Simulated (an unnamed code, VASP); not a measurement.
Bi: VASP beside the unnamed code

```
Bi
1.0
    -2.09997    2.09997    1.80850
     2.09997   -2.09997    1.80850
     2.09997    2.09997   -1.80850
Bi
1
Direct
  0.00000 0.00000 0.00000
```

Alike in both runs: task single point; functional PBEsol; dispersion D3(BJ); k mesh 18 × 18 × 18; occupations gaussian, width 0.15 eV; no spin polarisation.

```csv
,VASP,unnamed code
version,VASP 6.6.1,unnamed code
potentials or method,"VASP PAW PBE potentials, release 64 (Bi_d)","scalar-relativistic, plane waves, PAW"
plane-wave cutoff (eV),520,420
valence electrons in the cell,15,15
```

|  | VASP | unnamed code | unnamed code less VASP |
| --- | --- | --- | --- |
| gap on the k mesh at the Fermi level (eV) | none | none | - |
| pressure (GPa) | -5.6 | -5.5 | +0.08 |
| traceless stress, the component that is largest in VASP (GPa) | 0.11 | 0.11 | +0.007 |

VASP's potentials were made for PBE, not for PBEsol. A gap of «none» marks a metal or a gap that the smearing closes.

Spin-orbit coupling is off throughout.

Cost of the runs:

|  | VASP | unnamed code |
| --- | --- | --- |
| wall time | not given | 16 s |
| run on | 1 core | 1 thread |
| processor | Intel Xeon Platinum 8375C (Ice Lake) | Arm Neoverse N1 |
| launch command | `mpirun -np 1 vasp_std > vasp.out` | `dft run input.yaml --threads 1 --pin off --max-ram 2048MiB --backend cpu --events-out ev --progress --plain --runs-dir out` |

Each time is that of a single run on a shared host, so it is rough. A time includes anything else that the run computed. The unnamed code was a development build.
